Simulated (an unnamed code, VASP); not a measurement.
**ZnS: VASP beside the unnamed code**

Contents of INCAR:

```
SYSTEM = ZnS
PREC = Accurate
ENCUT = 400
EDIFF = 1E-8
ISMEAR = -1
SIGMA = 0.01
LREAL = .FALSE.
LASPH = .TRUE.
NELM = 120
ALGO = Normal
ISIF = 2
LWAVE = .FALSE.
LCHARG = .FALSE.
GGA = PS
LEFG = .TRUE.
NBANDS = 16
GGA_COMPAT = .FALSE.
```

File KPOINTS:

```
regular mesh
0
G
  8 8 8
  0 0 0
```

Contents of POSCAR:

```
ZnS
1.0
    0.0000000000      2.7587430000      2.7046500000
    2.7587430000      0.0000000000      2.7046500000
    2.7587430000      2.7587430000      0.0000000000
Zn S
1 1
Direct
    0.0000000000      0.0000000000      0.0000000000
    0.7500000000      0.7500000000      0.7500000000
```

Input for the unnamed code:

```yaml
crystal:
  lattice:
    - [0.0, 2.758743, 2.70465]
    - [2.758743, 0.0, 2.70465]
    - [2.758743, 2.758743, 0.0]
  atoms:
    - { symbol: Zn, position: [0.0, 0.0, 0.0] }
    - { symbol: S, position: [0.75, 0.75, 0.75] }
kpoints:
  mp_grid: { grid: [8, 8, 8] }
scf:
  occupations: { method: fermi_dirac, width: 0.01 }
hamiltonian:
  xc: pbesol
  pseudopotentials: { kind: all_electron, datasets: crystal }
output:
  forces: true
  stress: true
  eigenvalues: true
  efg: { contact_densities: true }
```

Change from the starting cell: equal xx and yy strain of +2 %, crystal datasets.

Alike in both runs: task electric field gradients; functional PBEsol; k mesh 8 × 8 × 8; occupations fermi-dirac, width 0.01 eV; no spin polarisation.

```csv
,VASP,unnamed code
version,VASP 6.6.1,unnamed code
potentials or method,"VASP PAW PBE potentials, release 64 (Zn, S), cutoff 400 eV","all-electron PAW with datasets made for the crystal, scalar-relativistic"
```

The unnamed code gave:

```
gap on the k mesh at the Fermi level (eV)                     : 1.75
pressure (GPa)                                                : -4.7
traceless stress, the component that is largest in VASP (GPa) : 0.56
size of Vzz on the site where it differs most (V/Å²)          : 3.6
```

Q: What did VASP give for the same quantities?

A: gap on the k mesh at the Fermi level (eV): 1.75; pressure (GPa): -4.8; traceless stress, the component that is largest in VASP (GPa): 0.56; size of Vzz on the site where it differs most (V/Å²): 3.4.

VASP's potentials were made for PBE, not for PBEsol. The unnamed code ran all-electron here, and VASP with PAW potentials.

Run times:

|  | VASP | unnamed code |
| --- | --- | --- |
| wall time | not given | 9.9 s |
| run on | 1 core | 1 thread |
| processor | Intel Xeon 8259CL | Arm Neoverse V2 |
| launch command | `mpirun -np 1 vasp_std > vasp.out` | `dft run input.yaml --threads 1 --pin off --max-ram 3072MiB --backend cpu --events-out ev --progress --plain --runs-dir out` |

Each time is that of a single run on a host shared with other jobs, which can slow it. A time includes anything else that the run computed. The unnamed code was a development build. These times show the scale of the cost.
